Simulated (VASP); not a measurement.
# HfO2 (P1) in VASP: single point with PBE

Aim: the single point of HfO2 with PBE.

All numbers are computed with VASP 6.6.1; they aren't measurements. Logs are shortened: lines on timing, memory, paths and dates and some standing lists are left out, and cuts for length are marked.

### 1 The cell of the first run

The typed cell holds 6 atoms: a = 3.507 Å, b = 3.543 Å, c = 5.063 Å, α = 94.55°, β = 103.11°, γ = 85.43°.

### 2 Single point, PBE (atoms moved at random and the cell strained at random)

File INCAR:

```
SYSTEM = HfO2
PREC     = Accurate       ! precision mode
ENCUT    = 600            ! plane-wave cutoff, eV
EDIFF    = 1E-6           ! SCF threshold, eV
ISMEAR   = 0              ! smearing method
SIGMA    = 0.05           ! smearing width, eV
LREAL    = .False.        ! projectors in reciprocal space
LASPH    = .True.         ! aspherical terms in the spheres
NELM     = 120            ! most SCF steps
ALGO     = Normal         ! electronic algorithm
ISIF     = 2              ! what is computed and relaxed
LWAVE    = .False.        ! write WAVECAR
LCHARG   = .True.         ! write CHGCAR
GGA      = PE             ! functional
LELF     = .True.         ! ELF
LVHAR    = .True.       
NBANDS   = 31             ! bands
GGA_COMPAT= .False.
```

File KPOINTS:

```
Automatic mesh
0
Gamma
  6 6 4
  0 0 0
```

File POSCAR:

```
HfO2
1.0
    3.4817850971      0.1335181550     -0.3957433339
    0.1335181550      3.5383237629     -0.1321658407
   -0.5779699794     -0.1930238154      5.0265843557
Hf O
2 4
Direct
    0.6943378746      0.7957205107      0.5055378789
   -0.1016054972      0.0202335815     -0.0410872513
   -0.1731374338      0.2540714382      0.6608667763
    0.5188288624     -0.0344533193      0.8325639625
    0.5047040949      0.0061155554      0.3020415533
    0.0568720991      0.4583122335      0.2400770803
```

Potentials or basis: VASP PAW PBE potentials, release 64 (Hf_pv, O).

Command:

```console
$ cat potpaw_PBE.64/Hf_pv/POTCAR potpaw_PBE.64/O/POTCAR > POTCAR
$ mpirun -np 1 vasp_std > vasp.out
```

OUTCAR:

```text
SYSTEM = HfO2
   PREC = Accurate
   ENCUT = 600
   EDIFF = 1E-6
   ISMEAR = 0
   LREAL = .False.
   LASPH = .True.
   NELM = 120
   ISIF = 2
   GGA = PE

 ion  position               nearest neighbor table
   1  0.694  0.796  0.506-   5 1.34   3 1.80   4 1.93   3 2.11   6 2.26   2 2.34   6 2.65   2 3.19
                             2 3.55   2 3.64
   2  0.898  0.020  0.959-   4 1.36   3 1.74   6 2.04   1 2.34   4 2.39   5 2.42   5 2.46   6 2.49
                             1 3.19   1 3.55   1 3.64
   3  0.827  0.254  0.661-   2 1.74   1 1.80   4 1.93   1 2.11
   4  0.519  0.966  0.833-   2 1.36   3 1.93   1 1.93   2 2.39
   5  0.505  0.006  0.302-   1 1.34   2 2.42   2 2.46
   6  0.057  0.458  0.240-   2 2.04   1 2.26   2 2.49   1 2.65

 -----------------------------------------------------------------------------
|                                                                             |
|           W    W    AA    RRRRR   N    N  II  N    N   GGGG   !!!           |
|           W    W   A  A   R    R  NN   N  II  NN   N  G    G  !!!           |
|           W    W  A    A  R    R  N N  N  II  N N  N  G       !!!           |
|           W WW W  AAAAAA  RRRRR   N  N N  II  N  N N  G  GGG   !            |
|           WW  WW  A    A  R   R   N   NN  II  N   NN  G    G                |
|           W    W  A    A  R    R  N    N  II  N    N   GGGG   !!!           |
|                                                                             |
|     The distance between some ions is very small. Please check the          |
|     nearest-neighbor list in the OUTCAR file.                               |
|     I HOPE YOU KNOW WHAT YOU ARE DOING!                                     |
|                                                                             |
 -----------------------------------------------------------------------------

  LATTYP: Found a triclinic cell.
 ALAT       =     7.3291671446
 B/A-ratio  =     1.0371828434
 C/A-ratio  =     1.4151485234
 COS(alpha) =     0.0029349277
 COS(beta)  =     0.6746821255
 COS(gamma) =     0.7325080883

  Lattice vectors:

 A1 = (   3.9262369215,  -3.2117817925,  -5.2901618489)
 A2 = (   6.8300520392,  -3.2712874529,  -0.6593208271)
 A3 = (  -2.4593632933,  -3.2857942871,  -9.5252595368)

Analysis of symmetry for initial positions (statically):
=====================================================================
 Subroutine PRICEL returns:
 Original cell was already a primitive cell.

 Routine SETGRP: Setting up the symmetry group for a
 triclinic supercell.

 Subroutine GETGRP returns: Found  1 space group operations
 (whereof  1 operations were pure point group operations)
 out of a pool of  2 trial point group operations.

The static configuration has the point symmetry C_1 .

Analysis of symmetry for dynamics (positions and initial velocities):
=====================================================================
 Subroutine PRICEL returns:
 Original cell was already a primitive cell.

 Routine SETGRP: Setting up the symmetry group for a
 triclinic supercell.

 Subroutine GETGRP returns: Found  1 space group operations
 (whereof  1 operations were pure point group operations)
 out of a pool of  2 trial point group operations.

The dynamic configuration has the point symmetry C_1 .

 Subroutine INISYM returns: Found  1 space group operations
 (whereof  1 operations are pure point group operations),
 and found     1 'primitive' translations

----------------------------------------------------------------------------------------

                                     Primitive cell

  volume of cell :      60.9586

  direct lattice vectors                    reciprocal lattice vectors
     3.481785097  0.133518155 -0.395743334     0.291348199 -0.009756664  0.033125326
     0.133518155  3.538323763 -0.132165841    -0.009756664  0.283352393  0.009759053
    -0.577969979 -0.193023815  5.026584356     0.022681328  0.006682146  0.201806807

  length of vectors
     3.506745977  3.543307771  5.063384024     0.293387547  0.283688227  0.203187306

  position of ions in fractional coordinates (direct lattice)
     0.694337875  0.795720511  0.505537879
     0.898394503  0.020233582  0.958912749
     0.826862566  0.254071438  0.660866776
     0.518828862  0.965546681  0.832563962
     0.504704095  0.006115555  0.302041553
     0.056872099  0.458312234  0.240077080

  ion indices of the primitive-cell ions
   primitive index   ion index
                 1           1
                 2           2
                 3           3
                 4           4
                 5           5
                 6           6

----------------------------------------------------------------------------------------

 KPOINTS: Automatic mesh

Automatic generation of k-mesh.
 Grid dimensions read from file:
 generate k-points for:    6    6    4

 Generating k-lattice:

  Cartesian coordinates                     Fractional coordinates (reciprocal lattice)
     0.048558033 -0.001626111  0.005520888     0.166666667 -0.000000000  0.000000000
    -0.001626111  0.047225399  0.001626509    -0.000000000  0.166666667  0.000000000
     0.005670332  0.001670537  0.050451702     0.000000000  0.000000000  0.250000000

  Length of vectors
     0.048897925  0.047281371  0.050796826

  Shift w.r.t. Gamma in fractional coordinates (k-lattice)
     0.000000000  0.000000000  0.000000000

 Subroutine IBZKPT returns following result:
 ===========================================

 Found     76 irreducible k-points:

 Following reciprocal coordinates:
            Coordinates               Weight
  0.000000  0.000000  0.000000      1.000000
  0.166667 -0.000000 -0.000000      2.000000
  0.333333  0.000000 -0.000000      2.000000
  0.500000  0.000000 -0.000000      1.000000
  0.000000  0.166667  0.000000      2.000000
  0.166667  0.166667 -0.000000      2.000000
[... 16 lines left out ...]
  0.333333 -0.000000  0.250000      2.000000
  0.500000  0.000000  0.250000      2.000000
 [... further k-points ...]
   k-points           NKPTS =     76   k-points in BZ     NKDIM =     76   number of bands    NBANDS=     31
   number of dos      NEDOS =    301   number of ions     NIONS =      6
   total plane-waves  NPLWV =  31360
   dimension x,y,z NGX =    28 NGY =   28 NGZ =   40
   dimension x,y,z NGXF=    56 NGYF=   56 NGZF=   80
   ions per type =               2   4
   NGX,Y,Z   is equivalent  to a cutoff of  13.27, 13.14, 13.13 a.u.
   NGXF,Y,Z  is equivalent  to a cutoff of  26.55, 26.27, 26.27 a.u.
 SYSTEM =  HfO2
   PREC   = accura    normal or accurate (medium, high low for compatibility)
   ISTART =      0    job   : 0-new  1-cont  2-samecut
   ICHARG =      2    charge: 1-file 2-atom 10-const
   ISPIN  =      1    spin polarized calculation?
   LNONCOLLINEAR =      F non collinear calculations
   LSORBIT =      F    spin-orbit coupling
   LASPH  =      T    aspherical Exc in radial PAW
   ENCUT  =  600.0 eV  44.10 Ry    6.64 a.u.   7.00  7.08 10.11*2*pi/ulx,y,z
   NELM   =    120;   NELMIN=  2; NELMDL= -5     # of ELM steps
   EDIFF  = 0.1E-05   stopping-criterion for ELM
   LREAL  =      F    real-space projection
   EDIFFG = 0.1E-04   stopping-criterion for IOM
   NSW    =      0    number of steps for IOM
   IBRION =     -1    ionic relax: 0-MD 1-quasi-New 2-CG
   NFREE  =      0    steps in history (QN), initial steepest desc. (CG)
   ISIF   =      2    stress and relaxation
   ISYM   =      2    0-nonsym 1-usesym 2-fastsym
   POTIM  = 0.5000    time-step for ionic-motion
   TEBEG  =    0.0;   TEEND  =   0.0 temperature during run
   PSTRESS=    0.0 pullay stress
   NELECT =      44.0000    total number of electrons
   NUPDOWN=      -1.0000    fix difference up-down
   EMIN   =  10.00;   EMAX   =-10.00  energy-range for DOS
   EFERMI =   0.00;   METHOD = LEGACY
   ISMEAR =     0;   SIGMA  =   0.05  broadening in eV -4-tet -1-fermi 0-gaus
   EFERMI_NEDOS =   21; number of points for ismear=-14 and -15
   IALGO  =     38    algorithm
   IMIX   =      4    mixing-type and parameters
     AMIX     =   0.40;   BMIX     =  1.00
     AMIX_MAG =   1.60;   BMIX_MAG =  1.00
  volume/ion in A,a.u.               =      10.16        68.56
  Fermi-wavevector in a.u.,A,eV,Ry     =   1.468523  2.775106 29.341781  2.156560
  Thomas-Fermi vector in A             =   2.584011
   LORBIT       =      0    0 simple, 1 ext, 2 COOP (PROOUT), +10 PAW based schemes
   GGA     = PE    functional components
   LHFCALC =     F    Hartree Fock is set to
   AEXX    =    0.0000 exact exchange contribution
   IVDW    =     0    specifies the selected vdW correction
   LEPSILON=     F    determine dielectric tensor
   LRPA    =     F    only Hartree local field effects (RPA)
 non-spin polarized calculation
 Gauss-broadening in eV      SIGMA  =   0.05
  energy-cutoff  :      600.00
  volume of cell :       60.96
 maximum number of plane-waves:      2066
   NGX = 13   NGY = 15   NGZ = 21

 number of electron      44.0000000 magnetization

 Free energy of the ion-electron system (eV)
  ---------------------------------------------------
  ext. energy  EPLUGINS =         0.00000000
  ---------------------------------------------------
  free energy    TOTEN  =       -26.75306244 eV

  energy without entropy =      -26.75306244  energy(sigma->0) =      -26.75306244

 E-fermi :   4.9280     XC(G=0): -11.7805

 val. band max:        4.6942823119   @ k =  -0.3333   0.1667  -0.0000
 cond. band min:       7.6995062978   @ k =  -0.0000  -0.0000   0.5000
 fundamental gap:      3.0052239859
 Fermi energy:         4.9280196097

 k-point     1 :       0.0000    0.0000    0.0000
  band No.  band energies     occupation
      1     -29.9153      2.00000
      2     -28.7536      2.00000
      3     -25.7322      2.00000
      4     -24.1575      2.00000
      5     -23.8692      2.00000
      6     -23.2185      2.00000
[... 23 lines left out ...]
     30      15.0068      0.00000
     31      16.1277      0.00000

 k-point     2 :       0.1667   -0.0000   -0.0000
  band No.  band energies     occupation
      1     -29.9099      2.00000
      2     -28.8100      2.00000
      3     -25.7483      2.00000
      4     -24.1550      2.00000
      5     -23.9114      2.00000
      6     -23.2286      2.00000
[... 23 lines left out ...]
     30      14.5140      0.00000
     31      15.5091      0.00000

 k-point     3 :       0.3333    0.0000   -0.0000
  band No.  band energies     occupation
      1     -29.9024      2.00000
      2     -28.9172      2.00000
      3     -25.7777      2.00000
      4     -24.1532      2.00000
      5     -23.9906      2.00000
      6     -23.2481      2.00000
[... 23 lines left out ...]
     30      14.6759      0.00000
     31      15.0708      0.00000

 k-point     4 :       0.5000    0.0000   -0.0000
  band No.  band energies     occupation
      1     -29.9007      2.00000
      2     -28.9677      2.00000
      3     -25.7911      2.00000
      4     -24.1560      2.00000
      5     -24.0254      2.00000
      6     -23.2576      2.00000
[... 635 lines left out ...]
     30      15.1331      0.00000
     31      15.6940      0.00000

 k-point    23 :       0.3333   -0.0000    0.2500
  band No.  band energies     occupation
      1     -29.8894      2.00000
      2     -28.9004      2.00000
      3     -25.7846      2.00000
      4     -24.1586      2.00000
      5     -23.9726      2.00000
      6     -23.3251      2.00000
[... 23 lines left out ...]
     30      14.7041      0.00000
     31      15.4929      0.00000

 k-point    24 :       0.5000    0.0000    0.2500
  band No.  band energies     occupation
      1     -29.9547      2.00000
      2     -28.8791      2.00000
      3     -25.7974      2.00000
      4     -24.1692      2.00000
      5     -23.9995      2.00000
      6     -23.3198      2.00000
[... 23 lines left out ...]
     30      14.7352      0.00000
     31      15.2639      0.00000

 [... further k-points ...]
[... 5 lines left out ...]
  --------------------------------------------------------------------------------------
  -------------------------------------------------------------------------------------
  Total      104.2516016     57.7806877    105.6376561     -1.8772091    -32.5939459     52.8458511
  in kB     2740.0500502   1518.6527016   2776.4797896    -49.3387809   -856.6683079   1388.9501441
  external PRESSURE =    2345.0608471 kB  Pullay stress =       0.0000000 kB

 VOLUME and BASIS-vectors are now :
 -----------------------------------------------------------------------------
  energy-cutoff  :      600.00
  volume of cell :       60.96
      direct lattice vectors                 reciprocal lattice vectors
     3.481785097  0.133518155 -0.395743334     0.291348199 -0.009756664  0.033125326
     0.133518155  3.538323763 -0.132165841    -0.009756664  0.283352393  0.009759053
    -0.577969979 -0.193023815  5.026584356     0.022681328  0.006682146  0.201806807

 POSITION                                       TOTAL-FORCE (eV/Angst)
 -----------------------------------------------------------------------------------
      2.23159      2.81064      2.16118        24.700298    -42.379627     34.746822
      2.57650      0.00645      4.46185        60.659172      7.483619     36.101207
      2.53092      0.88183      2.96110         5.930873     10.745194     -4.279122
      1.45417      3.32499      3.85202       -63.987679    -13.172186    -16.375631
      1.58352      0.03072      1.31770       -25.403831     33.298883    -49.907412
      0.12045      1.58291      1.12369        -1.898833      4.024117     -0.285863
 -----------------------------------------------------------------------------------
    total drift:                                0.000686     -0.000124      0.000252

  FREE ENERGIE OF THE ION-ELECTRON SYSTEM (eV)
  ---------------------------------------------------
  free  energy   TOTEN  =       -26.7530624399 eV

  energy  without entropy=      -26.7530624399  energy(sigma->0) =      -26.75306244
```

Run time: 3.7 min. Hardware: 1 thread of Oxide Virtual Turin-like, shared host; peak memory 0.24 GiB.

Results:

* Free energy: -26.7531 eV
* Pressure: 234.5 GPa
* Largest force: 70.985 eV/Å
* Band gap on the k mesh: 3.01 eV (least direct gap 3.31 eV)

Forces in eV/Å, atoms in the order of the input:
```
Hf   24.700 -42.380  34.747
Hf   60.659   7.484  36.101
O     5.931  10.745  -4.279
O   -63.988 -13.172 -16.376
O   -25.404  33.299 -49.907
O    -1.899   4.024  -0.286
```

Stress tensor (GPa, compression positive):
```
274.01  -4.93 138.90
 -4.93 151.87 -85.67
138.90 -85.67 277.65
```

Caveat: the cell differs from its parent crystal (atoms moved at random and the cell strained at random); atoms lie so close that the PAW spheres overlap strongly, which falsifies energies and pressures; the stress differs along the axes, from 152 to 278 GPa; spin-orbit coupling is left out, which moves the levels of the heavy elements; forces of over 1 eV/Å act on the atoms, so gaps and moduli don't describe the material at rest. A k mesh can miss the band edges.
